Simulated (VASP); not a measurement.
Runs of VASP 6.6.1 on MgO. Symmetry: P6_3mc, No. 186, hexagonal system. Conventional cell: a = 3.288 Å, b = 3.288 Å, c = 5.034 Å, α = 90.00°, β = 90.00°, γ = 120.00°. Mg (site symmetry 3m) has 4 O at 1.97 to 1.99 Å within 2.6 Å. Within 2.6 Å of O (site symmetry 3m) lie 4 Mg at 1.97 to 1.99 Å. 

| level | smearing | gap on the mesh (eV) | pressure (GPa) |
| --- | --- | --- | --- |
| r2SCAN | methfessel-paxton 0.05 eV | 4.21 | -0.8 |
| r2SCAN | gaussian 0.05 eV | 4.21 | -0.8 |
| r2SCAN | methfessel-paxton 0.2 eV | 4.21 | -0.8 |
| r2SCAN | gaussian 0.2 eV | 4.21 | -0.8 |
| r2SCAN | gaussian 0.01 eV | 4.21 | -0.8 |
| r2SCAN+rVV10 | gaussian 0.01 eV | 4.14 | (a) |
| r2SCAN | gaussian 0.001 eV | 4.21 | -0.8 |

Alike in all rows: task single point; potentials or basis VASP PAW PBE potentials, release 64 (Mg, O); no spin polarisation; cell as given; k mesh 6 × 6 × 4; cutoff (eV) 660.

Fill in the values left out.

(a) -1.5.

Caveats: the structure was generated, so it needn't be the stable form of MgO; the PAW data sets were made with another functional, which shifts forces and pressure a little.

Run times: 7 timed runs behind this (inputs of 4 atoms) needed 54 to 85 s of wall time each (median 64 s), on one MPI rank of Intel Xeon 8259CL. Launch command: `mpirun -np 1 vasp_std > vasp.out`. The hosts were shared, so the times are rough.
